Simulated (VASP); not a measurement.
Input of a VASP 6.6.1 run:

Contents of INCAR:

```
PREC = Accurate ; ENCUT = 600
EDIFF = 1E-8 ; ISMEAR = -1
SIGMA = 0.15 ; LREAL = False
LASPH = True ; NELM = 80
ALGO = Fast ; ISIF = 3
LWAVE = False ; LCHARG = False
GGA = PE ; IBRION = 6
NFREE = 2 ; POTIM = 0.015
NSW = 1
```

Contents of KPOINTS:

```
Automatic mesh
0
Gamma
  20 20 20
```

POSCAR

```
W
1.0
   -1.5422827445      1.5422827445      1.5422827445
    1.5422827445     -1.5422827445      1.5422827445
    1.5422827445      1.5422827445     -1.5422827445
W
1
Direct
    0.0000000000      0.0000000000      0.0000000000
```

Potentials or basis: VASP PAW PBE potentials, release 64 (W_sv).

Launch:

```console
$ cat potpaw_PBE.64/W_sv/POTCAR > POTCAR
$ mpirun -np 1 vasp_std > vasp.out
```

Predict the elastic constants C11, C12, C44.

715, 314, 201 GPa.

What does it give for the Voigt bulk modulus?

448 GPa.

Elastic tensor in Voigt notation (GPa, in the Cartesian axes of the cell as first typed):
```
715 314 314   0   0   0
314 715 314   0   0   0
314 314 715   0   0   0
  0   0   0 201   0   0
  0   0   0   0 201   0
  0   0   0   0   0 201
```

Pressure term: the cell is under a pressure of 36.1 GPa, the mean of the first three numbers on the first "in kB" line of OUTCAR. By convention, VASP's IBRION = 6 tables give the curvature of the energy in logarithmic strain, while the moduli and stability follow from the slopes of stress against strain. In a stressed cell the two differ by the pressure in the nine constants of the upper-left block (C11, C12, …, C33). So 36.1 GPa was added to those nine, and the others, such as C44, are unchanged. That makes C11 715 GPa in place of 679, and the Voigt bulk modulus 448 GPa in place of 412.

Caveat: the cell is under stress, which shifts elastic constants.

Run time: the PBE elastic-constant run behind this needed 41 min of wall time on one MPI rank of Intel Xeon 8259CL. The host was shared with other jobs.
